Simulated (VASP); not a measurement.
# WSe2 in VASP: further runs

Aim: see how the results for WSe2 move with the level of theory and the settings. Levels: PBE, r2SCAN. Tasks: single point.

All numbers are computed with VASP 6.6.1; they aren't measurements. Logs are shortened: lines on timing, memory, paths and dates and some standing lists are left out, and cuts for length are marked.

### Step 1. The cell of the first run

The cell holds a slab with vacuum, 3 atoms: a = 3.265 Å, b = 3.265 Å, c = 31.238 Å, α = 90.00°, β = 90.00°, γ = 120.00°.

### Step 2. Single point, PBE (strain -1.5%)

INCAR

```
SYSTEM = WSe2
  PREC = Accurate
  ENCUT = 520
  EDIFF = 1E-6
  ISMEAR = -1
  SIGMA = 0.02
  LREAL = .FALSE.
  LASPH = .TRUE.
  NELM = 100
  ALGO = Normal
  ISIF = 2
  LWAVE = .FALSE.
  LCHARG = .TRUE.
  LDIPOL = .TRUE.
  IDIPOL = 3
  DIPOL = 0.5 0.5 0.288
  GGA = PE
  LELF = .TRUE.
  LVHAR = .TRUE.
  LVACPOTAV = .TRUE.
  NBANDS = 20
```

KPOINTS

```
Automatic mesh
0
G
  12 12 1
  0 0 0
```

POSCAR

```
WSe2
1.0
    3.2647059310      0.0000000000      0.0000000000
   -1.6323529655      2.8273182722      0.0000000000
    0.0000000000      0.0000000000     31.2377754424
W Se
1 2
Direct
    0.3333333333      0.6666666667      0.2881127056
    0.6666666667      0.3333333333      0.3418586423
    0.6666666667      0.3333333333      0.2343667689
```

Potentials or basis: VASP PAW PBE potentials, release 64 (W_sv, Se).

On the command line:

```console
cat potpaw_PBE.64/W_sv/POTCAR potpaw_PBE.64/Se/POTCAR > POTCAR
mpirun -np 1 vasp_std > vasp.out
```

OUTCAR:

```text
SYSTEM = WSe2
   PREC = Accurate
   ENCUT = 520
   EDIFF = 1E-6
   ISMEAR = -1
   LREAL = .FALSE.
   LASPH = .TRUE.
   NELM = 100
   ISIF = 2
   GGA = PE

 ion  position               nearest neighbor table
   1  0.333  0.667  0.288-   2 2.52   3 2.52   2 2.52   3 2.52   2 2.52   3 2.52
   2  0.667  0.333  0.342-   1 2.52   1 2.52   1 2.52
   3  0.667  0.333  0.234-   1 2.52   1 2.52   1 2.52

  LATTYP: Found a hexagonal cell.
 ALAT       =     3.2647059310
 C/A-ratio  =     9.5683274704

  Lattice vectors:

 A1 = (   3.2647059310,   0.0000000000,   0.0000000000)
 A2 = (  -1.6323529655,   2.8273182722,   0.0000000000)
 A3 = (   0.0000000000,   0.0000000000,  31.2377754424)

Analysis of symmetry for initial positions (statically):
=====================================================================
 Subroutine PRICEL returns:
 Original cell was already a primitive cell.

 Routine SETGRP: Setting up the symmetry group for a
 hexagonal supercell.

 Subroutine GETGRP returns: Found 12 space group operations
 (whereof  6 operations were pure point group operations)
 out of a pool of 24 trial point group operations.

The static configuration has the point symmetry C_3v.
 The point group associated with its full space group is D_3h.

Analysis of symmetry for dynamics (positions and initial velocities):
=====================================================================
 Subroutine PRICEL returns:
 Original cell was already a primitive cell.

 Routine SETGRP: Setting up the symmetry group for a
 hexagonal supercell.

 Subroutine GETGRP returns: Found 12 space group operations
 (whereof  6 operations were pure point group operations)
 out of a pool of 24 trial point group operations.

The dynamic configuration has the point symmetry C_3v.
 The point group associated with its full space group is D_3h.

 Subroutine INISYM returns: Found 12 space group operations
 (whereof  6 operations are pure point group operations),
 and found     1 'primitive' translations

----------------------------------------------------------------------------------------

                                     Primitive cell

  volume of cell :     288.3360

  direct lattice vectors                    reciprocal lattice vectors
     3.264705931  0.000000000  0.000000000     0.306306302  0.176846026  0.000000000
    -1.632352965  2.827318272  0.000000000     0.000000000  0.353692052  0.000000000
     0.000000000  0.000000000 31.237775442     0.000000000  0.000000000  0.032012523

  length of vectors
     3.264705931  3.264705931 31.237775442     0.353692052  0.353692052  0.032012523

  position of ions in fractional coordinates (direct lattice)
     0.333333333  0.666666667  0.288112706
     0.666666667  0.333333333  0.341858642
     0.666666667  0.333333333  0.234366769

  ion indices of the primitive-cell ions
   primitive index   ion index
                 1           1
                 2           2
                 3           3

----------------------------------------------------------------------------------------

 KPOINTS: Automatic mesh

Automatic generation of k-mesh.
 Grid dimensions read from file:
 generate k-points for:   12   12    1

 Generating k-lattice:

  Cartesian coordinates                     Fractional coordinates (reciprocal lattice)
     0.025525525  0.014737169  0.000000000     0.083333333  0.000000000  0.000000000
     0.000000000  0.029474338  0.000000000     0.000000000  0.083333333  0.000000000
     0.000000000  0.000000000  0.032012523     0.000000000  0.000000000  1.000000000

  Length of vectors
     0.029474338  0.029474338  0.032012523

  Shift w.r.t. Gamma in fractional coordinates (k-lattice)
     0.000000000  0.000000000  0.000000000

 Subroutine IBZKPT returns following result:
 ===========================================

 Found     19 irreducible k-points:

 Following reciprocal coordinates:
            Coordinates               Weight
  0.000000  0.000000  0.000000      1.000000
  0.083333  0.000000  0.000000      6.000000
  0.166667  0.000000  0.000000      6.000000
  0.250000  0.000000  0.000000      6.000000
  0.333333  0.000000  0.000000      6.000000
  0.416667  0.000000  0.000000      6.000000
[... 11 lines left out ...]
  0.333333  0.250000  0.000000     12.000000
  0.333333  0.333333  0.000000      2.000000
   k-points           NKPTS =     19   k-points in BZ     NKDIM =     19   number of bands    NBANDS=     20
   number of dos      NEDOS =    301   number of ions     NIONS =      3
   total plane-waves  NPLWV = 138240
   dimension x,y,z NGX =    24 NGY =   24 NGZ =  240
   dimension x,y,z NGXF=    48 NGYF=   48 NGZF=  480
   ions per type =               1   2
   NGX,Y,Z   is equivalent  to a cutoff of  12.22, 12.22, 12.77 a.u.
   NGXF,Y,Z  is equivalent  to a cutoff of  24.44, 24.44, 25.55 a.u.
 SYSTEM =  WSe2
   PREC   = accura    normal or accurate (medium, high low for compatibility)
   ISTART =      0    job   : 0-new  1-cont  2-samecut
   ICHARG =      2    charge: 1-file 2-atom 10-const
   ISPIN  =      1    spin polarized calculation?
   LNONCOLLINEAR =      F non collinear calculations
   LSORBIT =      F    spin-orbit coupling
   LASPH  =      T    aspherical Exc in radial PAW
   ENCUT  =  520.0 eV  38.22 Ry    6.18 a.u.   6.07  6.07 58.08*2*pi/ulx,y,z
   NELM   =    100;   NELMIN=  2; NELMDL= -5     # of ELM steps
   EDIFF  = 0.1E-05   stopping-criterion for ELM
   LREAL  =      F    real-space projection
   EDIFFG = 0.1E-04   stopping-criterion for IOM
   NSW    =      0    number of steps for IOM
   IBRION =     -1    ionic relax: 0-MD 1-quasi-New 2-CG
   NFREE  =      0    steps in history (QN), initial steepest desc. (CG)
   ISIF   =      2    stress and relaxation
   ISYM   =      2    0-nonsym 1-usesym 2-fastsym
   POTIM  = 0.5000    time-step for ionic-motion
   TEBEG  =    0.0;   TEEND  =   0.0 temperature during run
   PSTRESS=    0.0 pullay stress
   NELECT =      26.0000    total number of electrons
   NUPDOWN=      -1.0000    fix difference up-down
   EMIN   =  10.00;   EMAX   =-10.00  energy-range for DOS
   EFERMI =   0.00;   METHOD = LEGACY
   ISMEAR =    -1;   SIGMA  =   0.02  broadening in eV -4-tet -1-fermi 0-gaus
   EFERMI_NEDOS =   21; number of points for ismear=-14 and -15
   IALGO  =     38    algorithm
   IMIX   =      4    mixing-type and parameters
     AMIX     =   0.40;   BMIX     =  1.00
     AMIX_MAG =   1.60;   BMIX_MAG =  1.00
  volume/ion in A,a.u.               =      96.11       648.60
  Fermi-wavevector in a.u.,A,eV,Ry     =   0.734119  1.387283  7.332593  0.538930
  Thomas-Fermi vector in A             =   1.826994
   LORBIT       =      0    0 simple, 1 ext, 2 COOP (PROOUT), +10 PAW based schemes
   GGA     = PE    functional components
   LHFCALC =     F    Hartree Fock is set to
   AEXX    =    0.0000 exact exchange contribution
   IVDW    =     0    specifies the selected vdW correction
   LEPSILON=     F    determine dielectric tensor
   LRPA    =     F    only Hartree local field effects (RPA)
 non-spin polarized calculation
  energy-cutoff  :      520.00
  volume of cell :      288.34
 maximum number of plane-waves:      7848
   NGX = 13   NGY = 13   NGZ =117

 dipolmoment           0.000000      0.000000     -0.000006 electrons x Angstroem

 number of electron      25.9999999 magnetization

 dipolmoment           0.000000      0.000000      0.000002 electrons x Angstroem

 Free energy of the ion-electron system (eV)
  ---------------------------------------------------
  ext. energy  EPLUGINS =         0.00000000
  ---------------------------------------------------
  free energy    TOTEN  =       -21.58798087 eV

  energy without entropy =      -21.58798087  energy(sigma->0) =      -21.58798087

 E-fermi :  -2.3154     XC(G=0):  -2.6098

 val. band max:       -2.7339390597   @ k =   0.3333   0.3333   0.0000
 cond. band min:      -1.0651634597   @ k =   0.1667   0.1667   0.0000
 fundamental gap:      1.6687756000
 Fermi energy:        -2.3154292923

 k-point     1 :       0.0000    0.0000    0.0000
  band No.  band energies     occupation
      1     -76.7305      2.00000
      2     -40.9955      2.00000
      3     -40.8447      2.00000
      4     -40.8447      2.00000
      5     -17.6424      2.00000
      6     -16.3635      2.00000
[... 12 lines left out ...]
     19       1.9416      0.00000
     20       2.3410      0.00000

 k-point     2 :       0.0833    0.0000    0.0000
  band No.  band energies     occupation
      1     -76.7298      2.00000
      2     -40.9922      2.00000
      3     -40.8619      2.00000
      4     -40.8487      2.00000
      5     -17.5340      2.00000
      6     -16.3086      2.00000
[... 12 lines left out ...]
     19       2.0838      0.00000
     20       2.4944      0.00000

 k-point     3 :       0.1667    0.0000    0.0000
  band No.  band energies     occupation
      1     -76.7277      2.00000
      2     -40.9832      2.00000
      3     -40.9086      2.00000
      4     -40.8597      2.00000
      5     -17.2229      2.00000
      6     -16.1514      2.00000
[... 12 lines left out ...]
     19       2.4842      0.00000
     20       2.8958      0.00000

 k-point     4 :       0.2500    0.0000    0.0000
  band No.  band energies     occupation
      1     -76.7248      2.00000
      2     -40.9718      2.00000
      3     -40.9709      2.00000
      4     -40.8746      2.00000
      5     -16.7536      2.00000
      6     -15.9167      2.00000
[... 314 lines left out ...]
 k-point    18 :       0.3333    0.2500    0.0000
  band No.  band energies     occupation
      1     -76.7180      2.00000
      2     -41.0527      2.00000
      3     -40.9771      2.00000
      4     -40.9417      2.00000
      5     -15.3306      2.00000
      6     -15.2125      2.00000
[... 12 lines left out ...]
     19       4.4357      0.00000
     20       5.6731      0.00000

 k-point    19 :       0.3333    0.3333    0.0000
  band No.  band energies     occupation
      1     -76.7176      2.00000
      2     -41.0329      2.00000
      3     -41.0074      2.00000
      4     -40.9401      2.00000
      5     -15.2363      2.00000
      6     -15.1619      2.00000
[... 12 lines left out ...]
     19       3.8172      0.00000
     20       5.9414      0.00000

------------------------ aborting loop because EDIFF is reached ----------------------------------------

  FORCE on cell =-STRESS in cart. coord.  units (eV):
  Direction    XX          YY          ZZ          XY          YZ          ZX
  --------------------------------------------------------------------------------------
  -------------------------------------------------------------------------------------
  Total        2.0275651      2.0275651      1.3521986      0.0000000      0.0000000      0.0000000
  in kB       11.2664351     11.2664351      7.5136713      0.0000000      0.0000000      0.0000000
  external PRESSURE =      10.0155139 kB  Pullay stress =       0.0000000 kB

 VOLUME and BASIS-vectors are now :
 -----------------------------------------------------------------------------
  energy-cutoff  :      520.00
  volume of cell :      288.34
      direct lattice vectors                 reciprocal lattice vectors
     3.264705931  0.000000000  0.000000000     0.306306302  0.176846026  0.000000000
    -1.632352965  2.827318272  0.000000000     0.000000000  0.353692052  0.000000000
     0.000000000  0.000000000 31.237775442     0.000000000  0.000000000  0.032012523

 POSITION                                       TOTAL-FORCE (eV/Angst)
 -----------------------------------------------------------------------------------
     -0.00000      1.88488      9.00000        -0.000000      0.000000      0.000000
      1.63235      0.94244     10.67890         0.000000     -0.000000      0.406019
      1.63235      0.94244      7.32110         0.000000     -0.000000     -0.406019
 -----------------------------------------------------------------------------------
    total drift:                                0.000000     -0.000000      0.000100

  FREE ENERGIE OF THE ION-ELECTRON SYSTEM (eV)
  ---------------------------------------------------
  free  energy   TOTEN  =       -21.5879808700 eV

  energy  without entropy=      -21.5879808700  energy(sigma->0) =      -21.58798087

 vacuum level on the upper side and lower side of the slab         2.323         2.323
```

It took 2.1 min on 1 thread of Intel Xeon 6975P-C (Granite Rapids), shared host; peak memory 0.41 GiB.

Results:

* Free energy: -21.5880 eV
* Largest force: 0.406 eV/Å
* Band gap on the k mesh: 1.67 eV (least direct gap 1.73 eV)

Forces in eV/Å, atoms in the order of the input:
```
W    0.000  0.000  0.000
Se   0.000  0.000  0.406
Se   0.000  0.000 -0.406
```

Caveat: the cell differs from its parent crystal (strain -1.5%); spin-orbit coupling is left out, which moves the levels of the heavy elements.

### Step 3. Single point, r2SCAN (strain -1.5%)

POSCAR is that of step 2.

INCAR.step1

```
PREC = Accurate ; ENCUT = 520
ISMEAR = 0 ; SIGMA = 0.01
LREAL = F ; LASPH = T
NELM = 60 ; LDIPOL = T
IDIPOL = 3 ; DIPOL = 0.5 0.5 0.288
NBANDS = 20 ; GGA = PE
ALGO = Normal ; EDIFF = 1E-4
LWAVE = T ; LCHARG = F
```

INCAR.step2

```
PREC = Accurate ; ENCUT = 520
EDIFF = 1E-7 ; ISMEAR = 0
SIGMA = 0.01 ; LREAL = F
LASPH = T ; NELM = 60
ALGO = Normal ; ISIF = 2
LWAVE = F ; LCHARG = F
LDIPOL = T ; IDIPOL = 3
DIPOL = 0.5 0.5 0.288 ; METAGGA = R2SCAN
LMIXTAU = T ; NBANDS = 20
ISTART = 1
```

KPOINTS

```
Automatic mesh
0
Gamma
  12 12 1
```

Potentials or basis: VASP PAW PBE potentials, release 64 (W_sv, Se).

On the command line:

```console
cat potpaw_PBE.64/W_sv/POTCAR potpaw_PBE.64/Se/POTCAR > POTCAR
cp INCAR.step1 INCAR
mpirun -np 1 vasp_std > vasp.out
cp INCAR.step2 INCAR
mpirun -np 1 vasp_std > vasp.out
```

Run time: 5.5 min. Hardware: 1 thread of Intel Xeon 6975P-C (Granite Rapids), shared host; peak memory 0.43 GiB.

It converged, with:

| Item | Value |
| --- | --- |
| Free energy | -81.7271 eV |
| Largest force | 0.048 eV/Å |
| Band gap on the k mesh | 1.82 eV (least direct gap 1.85 eV) |

Forces in eV/Å, atoms in the order of the input:
```
W    0.000  0.000  0.000
Se   0.000  0.000  0.048
Se   0.000  0.000 -0.048
```

Levels at points of the mesh, in eV from the valence-band top:
| k point | band 11 | band 12 | band 13 | band 14 | band 15 | band 16 |
| --- | --- | --- | --- | --- | --- | --- |
| (0.00, 0.00, 0.00) | -1.25 | -1.25 | -0.44 | 3.22 | 3.22 | 3.37 |
| (0.50, 0.00, 0.00) | -2.38 | -1.09 | -0.96 | 2.70 | 3.03 | 4.09 |

Caveat: the cell differs from its parent crystal (strain -1.5%); the PAW data sets were made with another functional, which shifts forces and pressure a little; spin-orbit coupling is left out, which moves the levels of the heavy elements.

### Step 4. Single point, r2SCAN (strain -1.0%)

POSCAR

```
WSe2
1.0
    3.2812780424      0.0000000000      0.0000000000
   -1.6406390212      2.8416701416      0.0000000000
    0.0000000000      0.0000000000     31.2377754424
W Se
1 2
Direct
    0.3333333333      0.6666666667      0.2881127056
    0.6666666667      0.3333333333      0.3416588454
    0.6666666667      0.3333333333      0.2345665658
```

INCAR.step1

```
SYSTEM = WSe2
  PREC = Accurate
  ENCUT = 520
  ISMEAR = 0
  SIGMA = 0.01
  LREAL = .False.
  LASPH = .True.
  NELM = 100
  LDIPOL = .True.
  IDIPOL = 3
  DIPOL = 0.5 0.5 0.288
  NBANDS = 20
  GGA = PE
  ALGO = Normal
  EDIFF = 1E-4
  LWAVE = .True.
  LCHARG = .False.
```

INCAR.step2

```
SYSTEM = WSe2
  PREC = Accurate
  ENCUT = 520
  EDIFF = 1E-6
  ISMEAR = 0
  SIGMA = 0.01
  LREAL = .False.
  LASPH = .True.
  NELM = 100
  ALGO = Normal
  ISIF = 2
  LWAVE = .False.
  LCHARG = .True.
  LDIPOL = .True.
  IDIPOL = 3
  DIPOL = 0.5 0.5 0.288
  METAGGA = R2SCAN
  LMIXTAU = .True.
  LELF = .True.
  LVHAR = .True.
  LVACPOTAV = .True.
  NBANDS = 20
  ISTART = 1
```

KPOINTS

```
regular mesh
0
Gamma
  12 12 1
  0 0 0
```

On the command line:

```console
cat potpaw_PBE.64/W_sv/POTCAR potpaw_PBE.64/Se/POTCAR > POTCAR
cp INCAR.step1 INCAR
mpirun -np 1 vasp_std > vasp.out
cp INCAR.step2 INCAR
mpirun -np 1 vasp_std > vasp.out
```

Run time: 5.7 min. Hardware: 1 thread of Intel Xeon 6975P-C (Granite Rapids), shared host; peak memory 0.43 GiB.

Results (log left out):

```
Free energy            : -81.7398 eV
Largest force          : 0.050 eV/Å
Band gap on the k mesh : 1.78 eV
```

Forces on the atoms (eV/Å):
```
W    0.000  0.000  0.000
Se   0.000  0.000  0.050
Se   0.000  0.000 -0.050
```

Levels at points of the mesh, in eV from the valence-band top:
```tsv
k point	band 9	band 10	band 11	band 12	band 13	band 14	band 15	band 16	band 17	band 18
(0.00, 0.00, 0.00)	-2.49	-2.36	-1.30	-1.30	-0.38	3.17	3.17	3.33	3.33	4.94
(0.50, 0.00, 0.00)	-4.42	-3.17	-2.33	-1.07	-1.01	2.63	2.99	4.09	4.69	4.87
```

Caveat: the cell differs from its parent crystal (strain -1.0%); the PAW data sets were made with another functional, which shifts forces and pressure a little; spin-orbit coupling is left out, which moves the levels of the heavy elements.

[end of part 1 of 2]
